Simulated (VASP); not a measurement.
# As (Im-3m) in VASP: single point with PBE

Aim: the single point of As with PBE.

All numbers are computed with VASP 6.6.1; they aren't measurements. Logs are shortened: lines on timing, memory, paths and dates and some standing lists are left out, and cuts for length are marked.

## 1. The cell of the first run

It takes space group Im-3m (No. 229, cubic). The conventional cell has a = 3.368 Å, b = 3.368 Å, c = 3.368 Å, α = 90.00°, β = 90.00°, γ = 90.00°. Within 3.8 Å of As (site symmetry m-3m) lie 14 As at 2.92 to 3.37 Å.

This isn't the form of As at room conditions, which is rhombohedral.

## 2. Single point, PBE

Input file INCAR:

```
SYSTEM = As
ALGO     = Normal         ! electronic algorithm
EDIFF    = 1E-6           ! SCF threshold, eV
ENCUT    = 500            ! plane-wave cutoff, eV
GGA      = PE             ! functional
GGA_COMPAT= .False.      
ISIF     = 2              ! what is computed and relaxed
ISMEAR   = -1             ! smearing method
LASPH    = .True.         ! aspherical terms in the spheres
LCHARG   = .False.        ! write CHGCAR
LREAL    = .False.        ! projectors in reciprocal space
LWAVE    = .False.        ! write WAVECAR
NBANDS   = 8              ! bands
NELM     = 120            ! most SCF steps
PREC     = Accurate       ! precision mode
SIGMA    = 0.05           ! smearing width, eV
```

Input file KPOINTS:

```
k-points
0
Gamma
  16 16 16
  0 0 0
```

Input file POSCAR:

```
As
1.0
   -1.6839830485      1.6839830485      1.6839830485
    1.6839830485     -1.6839830485      1.6839830485
    1.6839830485      1.6839830485     -1.6839830485
As
1
Direct
    0.0000000000      0.0000000000      0.0000000000
```

Potentials or basis: VASP PAW PBE potentials, release 64 (As).

On the command line:

```console
$ cat potpaw_PBE.64/As/POTCAR > POTCAR
$ mpirun -np 1 vasp_std > vasp.out
```

OUTCAR:

```text
SYSTEM = As
   EDIFF = 1E-6
   ENCUT = 500
   GGA = PE
   ISIF = 2
   ISMEAR = -1
   LASPH = .True.
   LREAL = .False.
   NELM = 120
   PREC = Accurate

 ion  position               nearest neighbor table
   1  0.000  0.000  0.000-

  LATTYP: Found a body centered cubic cell.
 ALAT       =     3.3679660970

  Lattice vectors:

 A1 = (  -1.6839830485,   1.6839830485,   1.6839830485)
 A2 = (   1.6839830485,  -1.6839830485,   1.6839830485)
 A3 = (   1.6839830485,   1.6839830485,  -1.6839830485)

Analysis of symmetry for initial positions (statically):
=====================================================================
 Subroutine PRICEL returns:
 Original cell was already a primitive cell.

 Routine SETGRP: Setting up the symmetry group for a
 body centered cubic supercell.

 Subroutine GETGRP returns: Found 48 space group operations
 (whereof 48 operations were pure point group operations)
 out of a pool of 48 trial point group operations.

The static configuration has the point symmetry O_h .

Analysis of symmetry for dynamics (positions and initial velocities):
=====================================================================
 Subroutine PRICEL returns:
 Original cell was already a primitive cell.

 Routine SETGRP: Setting up the symmetry group for a
 body centered cubic supercell.

 Subroutine GETGRP returns: Found 48 space group operations
 (whereof 48 operations were pure point group operations)
 out of a pool of 48 trial point group operations.

The dynamic configuration has the point symmetry O_h .

 Subroutine INISYM returns: Found 48 space group operations
 (whereof 48 operations are pure point group operations),
 and found     1 'primitive' translations

----------------------------------------------------------------------------------------

                                     Primitive cell

  volume of cell :      19.1017

  direct lattice vectors                    reciprocal lattice vectors
    -1.683983049  1.683983049  1.683983049     0.000000000  0.296915103  0.296915103
     1.683983049 -1.683983049  1.683983049     0.296915103  0.000000000  0.296915103
     1.683983049  1.683983049 -1.683983049     0.296915103  0.296915103  0.000000000

  length of vectors
     2.916744199  2.916744199  2.916744199     0.419901365  0.419901365  0.419901365

  position of ions in fractional coordinates (direct lattice)
     0.000000000  0.000000000  0.000000000

  ion indices of the primitive-cell ions
   primitive index   ion index
                 1           1

----------------------------------------------------------------------------------------

 KPOINTS: k-points

Automatic generation of k-mesh.
 Grid dimensions read from file:
 generate k-points for:   16   16   16

 Generating k-lattice:

  Cartesian coordinates                     Fractional coordinates (reciprocal lattice)
     0.000000000  0.018557194  0.018557194     0.062500000  0.000000000  0.000000000
     0.018557194  0.000000000  0.018557194     0.000000000  0.062500000  0.000000000
     0.018557194  0.018557194  0.000000000     0.000000000  0.000000000  0.062500000

  Length of vectors
     0.026243835  0.026243835  0.026243835

  Shift w.r.t. Gamma in fractional coordinates (k-lattice)
     0.000000000  0.000000000  0.000000000

 Subroutine IBZKPT returns following result:
 ===========================================

 Found    145 irreducible k-points:

 Following reciprocal coordinates:
            Coordinates               Weight
  0.000000  0.000000  0.000000      1.000000
  0.062500  0.000000  0.000000     12.000000
  0.125000  0.000000  0.000000     12.000000
  0.187500  0.000000  0.000000     12.000000
  0.250000  0.000000  0.000000     12.000000
  0.312500  0.000000  0.000000     12.000000
[... 16 lines left out ...]
  0.187500  0.187500  0.000000     24.000000
  0.250000  0.187500  0.000000     48.000000
 [... further k-points ...]
   k-points           NKPTS =    145   k-points in BZ     NKDIM =    145   number of bands    NBANDS=      8
   number of dos      NEDOS =    301   number of ions     NIONS =      1
   total plane-waves  NPLWV =  13824
   dimension x,y,z NGX =    24 NGY =   24 NGZ =   24
   dimension x,y,z NGXF=    48 NGYF=   48 NGZF=   48
   ions per type =               1
   NGX,Y,Z   is equivalent  to a cutoff of  13.68, 13.68, 13.68 a.u.
   NGXF,Y,Z  is equivalent  to a cutoff of  27.36, 27.36, 27.36 a.u.
 SYSTEM =  As
   PREC   = accura    normal or accurate (medium, high low for compatibility)
   ISTART =      0    job   : 0-new  1-cont  2-samecut
   ICHARG =      2    charge: 1-file 2-atom 10-const
   ISPIN  =      1    spin polarized calculation?
   LNONCOLLINEAR =      F non collinear calculations
   LSORBIT =      F    spin-orbit coupling
   LASPH  =      T    aspherical Exc in radial PAW
   ENCUT  =  500.0 eV  36.75 Ry    6.06 a.u.   5.32  5.32  5.32*2*pi/ulx,y,z
   NELM   =    120;   NELMIN=  2; NELMDL= -5     # of ELM steps
   EDIFF  = 0.1E-05   stopping-criterion for ELM
   LREAL  =      F    real-space projection
   EDIFFG = 0.1E-04   stopping-criterion for IOM
   NSW    =      0    number of steps for IOM
   IBRION =     -1    ionic relax: 0-MD 1-quasi-New 2-CG
   NFREE  =      0    steps in history (QN), initial steepest desc. (CG)
   ISIF   =      2    stress and relaxation
   ISYM   =      2    0-nonsym 1-usesym 2-fastsym
   POTIM  = 0.5000    time-step for ionic-motion
   TEBEG  =    0.0;   TEEND  =   0.0 temperature during run
   PSTRESS=    0.0 pullay stress
   NELECT =       5.0000    total number of electrons
   NUPDOWN=      -1.0000    fix difference up-down
   EMIN   =  10.00;   EMAX   =-10.00  energy-range for DOS
   EFERMI =   0.00;   METHOD = LEGACY
   ISMEAR =    -1;   SIGMA  =   0.05  broadening in eV -4-tet -1-fermi 0-gaus
   EFERMI_NEDOS =   21; number of points for ismear=-14 and -15
   IALGO  =     38    algorithm
   IMIX   =      4    mixing-type and parameters
     AMIX     =   0.40;   BMIX     =  1.00
     AMIX_MAG =   1.60;   BMIX_MAG =  1.00
  volume/ion in A,a.u.               =      19.10       128.90
  Fermi-wavevector in a.u.,A,eV,Ry     =   1.047226  1.978970 14.921271  1.096682
  Thomas-Fermi vector in A             =   2.182097
   LORBIT       =      0    0 simple, 1 ext, 2 COOP (PROOUT), +10 PAW based schemes
   GGA     = PE    functional components
   LHFCALC =     F    Hartree Fock is set to
   AEXX    =    0.0000 exact exchange contribution
   IVDW    =     0    specifies the selected vdW correction
   LEPSILON=     F    determine dielectric tensor
   LRPA    =     F    only Hartree local field effects (RPA)
 non-spin polarized calculation
  energy-cutoff  :      500.00
  volume of cell :       19.10
 maximum number of plane-waves:       496
 NGX is ok and might be reduce to    24
   NGX = 11   NGY = 11   NGZ = 11

 number of electron       4.9999999 magnetization

 Free energy of the ion-electron system (eV)
  ---------------------------------------------------
  ext. energy  EPLUGINS =         0.00000000
  ---------------------------------------------------
  free energy    TOTEN  =        -4.23462382 eV

  energy without entropy =       -4.22964361  energy(sigma->0) =       -4.23213371

 E-fermi :   6.3412     XC(G=0): -10.7579

 val. band max:        6.3357527910   @ k =  -0.2500   0.2500   0.1875
 cond. band min:       6.3457156251   @ k =   0.3125   0.1875   0.1250
 fundamental gap:      0.0099628341
 Fermi energy:         6.3412384084

 k-point     1 :       0.0000    0.0000    0.0000
  band No.  band energies     occupation
      1      -8.6019      2.00000
      2      12.3034      0.00000
      3      12.3034      0.00000
      4      12.3034      0.00000
      5      19.4546      0.00000
      6      19.4546      0.00000
      7      19.4546      0.00000
      8      20.9715      0.00000

 k-point     2 :       0.0625    0.0000    0.0000
  band No.  band energies     occupation
      1      -8.5051      2.00000
      2      11.6260      0.00000
      3      12.0270      0.00000
      4      12.2446      0.00000
      5      18.9857      0.00000
      6      19.1460      0.00000
      7      19.9090      0.00000
      8      21.2639      0.00000

 k-point     3 :       0.1250    0.0000    0.0000
  band No.  band energies     occupation
      1      -8.2156      2.00000
      2      10.0070      0.00000
      3      11.3647      0.00000
      4      12.0753      0.00000
      5      18.0343      0.00000
      6      18.0742      0.00000
      7      21.1057      0.00000
      8      21.1400      0.00000

 k-point     4 :       0.1875    0.0000    0.0000
  band No.  band energies     occupation
      1      -7.7365      2.00000
      2       8.0082      0.00000
      3      10.5803      0.00000
      4      11.8194      0.00000
      5      16.8421      0.00000
      6      17.1576      0.00000
      7      21.1258      0.00000
      8      21.5092      0.00000

 k-point     5 :       0.2500    0.0000    0.0000
  band No.  band energies     occupation
      1      -7.0754      2.00000
      2       5.9291      1.99947
      3       9.8356      0.00000
      4      11.5188      0.00000
      5      15.8535      0.00000
      6      16.3632      0.00000
      7      21.3599      0.00000
      8      22.1121      0.00000
[... 177 lines left out ...]
 k-point    22 :       0.4375    0.1250    0.0000
  band No.  band energies     occupation
      1      -3.6680      2.00000
      2       0.2687      2.00000
      3       6.6536      0.00386
      4       9.7752      0.00000
      5      15.1073      0.00000
      6      17.3638      0.00000
      7      22.8419      0.00000
      8      23.7815      0.00000

 k-point    23 :       0.1875    0.1875    0.0000
  band No.  band energies     occupation
      1      -6.0646      2.00000
      2       4.5857      2.00000
      3       7.0909      0.00000
      4      10.2606      0.00000
      5      16.3873      0.00000
      6      17.7999      0.00000
      7      21.5315      0.00000
      8      22.6398      0.00000

 k-point    24 :       0.2500    0.1875    0.0000
  band No.  band energies     occupation
      1      -5.1957      2.00000
      2       3.1956      2.00000
      3       6.0388      1.99529
      4       9.8806      0.00000
      5      16.1955      0.00000
      6      18.1286      0.00000
      7      21.6738      0.00000
      8      23.9197      0.00000

 [... further k-points ...]

------------------------ aborting loop because EDIFF is reached ----------------------------------------

  FORCE on cell =-STRESS in cart. coord.  units (eV):
  Direction    XX          YY          ZZ          XY          YZ          ZX
  --------------------------------------------------------------------------------------
  -------------------------------------------------------------------------------------
  Total        0.0070955      0.0070955      0.0070955      0.0000000      0.0000000     -0.0000000
  in kB        0.5951390      0.5951390      0.5951390      0.0000000      0.0000000     -0.0000000
  external PRESSURE =       0.5951390 kB  Pullay stress =       0.0000000 kB

 VOLUME and BASIS-vectors are now :
 -----------------------------------------------------------------------------
  energy-cutoff  :      500.00
  volume of cell :       19.10
      direct lattice vectors                 reciprocal lattice vectors
    -1.683983049  1.683983049  1.683983049     0.000000000  0.296915103  0.296915103
     1.683983049 -1.683983049  1.683983049     0.296915103  0.000000000  0.296915103
     1.683983049  1.683983049 -1.683983049     0.296915103  0.296915103  0.000000000

 POSITION                                       TOTAL-FORCE (eV/Angst)
 -----------------------------------------------------------------------------------
      0.00000      0.00000      0.00000         0.000000     -0.000000     -0.000000
 -----------------------------------------------------------------------------------
    total drift:                                0.000000      0.000000      0.000000

  FREE ENERGIE OF THE ION-ELECTRON SYSTEM (eV)
  ---------------------------------------------------
  free  energy   TOTEN  =        -4.2346238178 eV

  energy  without entropy=       -4.2296436090  energy(sigma->0) =       -4.23213371
```

Run time: 12 s. Hardware: 1 thread of Intel Xeon (Emerald Rapids), shared host; peak memory 0.15 GiB.

What came out:

```
Free energy            : -4.2346 eV
Pressure               : 0.1 GPa
Band gap on the k mesh : zero (an odd number of electrons rules out a gap without spin polarisation)
```

Caveat: an odd number of electrons without spin polarisation forces a metal; a magnetic or distorted state may lie lower.
